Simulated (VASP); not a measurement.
Crystal: Mg2BeS3.

```
CELL_PARAMETERS angstrom
4.22054 0.00000 0.00000
-2.11027 3.65509 0.00000
0.00000 0.00000 8.70396
ATOMIC_POSITIONS crystal
Mg 0.33333 0.66667 0.97746
Mg 0.66667 0.33333 0.97746
Be 0.00000 0.00000 0.75802
S 0.50000 0.00000 0.14422
S 0.00000 0.50000 0.14422
S 0.50000 0.50000 0.14422
```

The cell was generated, and may not be a known phase.

| Quantity | Value |
| --- | --- |
| Program | VASP 6.6.1 |
| Task | relaxation of cell and atoms |
| Functional | PBE |
| Potentials or basis | VASP PAW PBE potentials, release 64 (Mg, Be, S) |
| Cutoff | 600 eV |
| k mesh | 3 × 3 × 2 |
| Occupations | gaussian, width 0.15 eV |
| Spin | no spin polarisation |

At the start: pressure 59.5 GPa; volume 22.38 Å³/atom.

Q: How do energy, volume and symmetry change on relaxing?

A: Over 19 steps the energy falls by 2918.8 meV/atom and the volume is 29.90 Å³/atom (+33.6 %); space group P6mm (No. 183, to 0.1 Å) before and after.

The path:
| step | energy change (eV) | largest force (eV/Å) | pressure (GPa) | volume (Å³) |
| --- | --- | --- | --- | --- |
| 1 | 0.0000 | 21.3013 | 59.52 | 134.27 |
| 2 | -11.5518 | 0.2623 | -3.74 | 368.93 |
| 3 | -12.1021 | 0.3517 | -3.97 | 346.54 |
| 4 | -12.6341 | 0.4362 | -4.14 | 326.36 |
| 5 | -15.5933 | 0.8214 | -1.80 | 216.34 |
| 6 | -15.3576 | 1.2759 | 6.56 | 172.07 |
| 7 | -15.7814 | 0.9276 | -0.21 | 201.34 |
| 8 | -15.8098 | 1.0090 | 1.02 | 193.52 |
| 9 | -15.8100 | 0.9946 | 0.78 | 194.86 |
| 10 | -16.2135 | 1.0812 | -0.40 | 199.46 |
| 11 | -17.0387 | 0.8471 | -2.81 | 210.70 |
| 12 | -17.2775 | 0.5931 | -1.47 | 197.99 |
| 13 | -17.2842 | 0.5398 | -1.10 | 195.61 |
| 14 | -17.3703 | 0.5043 | -0.43 | 189.33 |
| 15 | -17.4157 | 0.4540 | 0.59 | 182.07 |
| 16 | -17.4534 | 0.3953 | 0.03 | 183.06 |
| 17 | -17.4616 | 0.3565 | -0.35 | 183.81 |
| 18 | -17.4916 | 0.2283 | -0.35 | 182.18 |
| 19 | -17.5125 | 0.0259 | -0.32 | 179.39 |

Final structure:
```
Mg Be S
1.0
     5.13403    0.00000    0.00000
    -2.56701    4.44620    0.00000
     0.00000    0.00000    7.85866
Mg Be S
2 1 3
Direct
  0.33333 0.66667 0.89795
  0.66667 0.33333 0.89795
  0.00000 0.00000 0.82031
  0.50000 0.00000 0.17647
  0.00000 0.50000 0.17647
  0.50000 0.50000 0.17647
```

Caveat: the k points lie up to 0.47 Å⁻¹ apart in the final cell, too coarse for converged energies and pressures of a metal; the volume moved by over 15 % at a fixed basis, so the end points are rough.

The PBE cell relaxation behind this (6 atoms in its input) took 7.7 min (wall time) on one MPI rank of Intel Xeon 8481C. The command was `mpirun -np 1 vasp_std > vasp.out`. The host was shared with other jobs, which can slow a run.
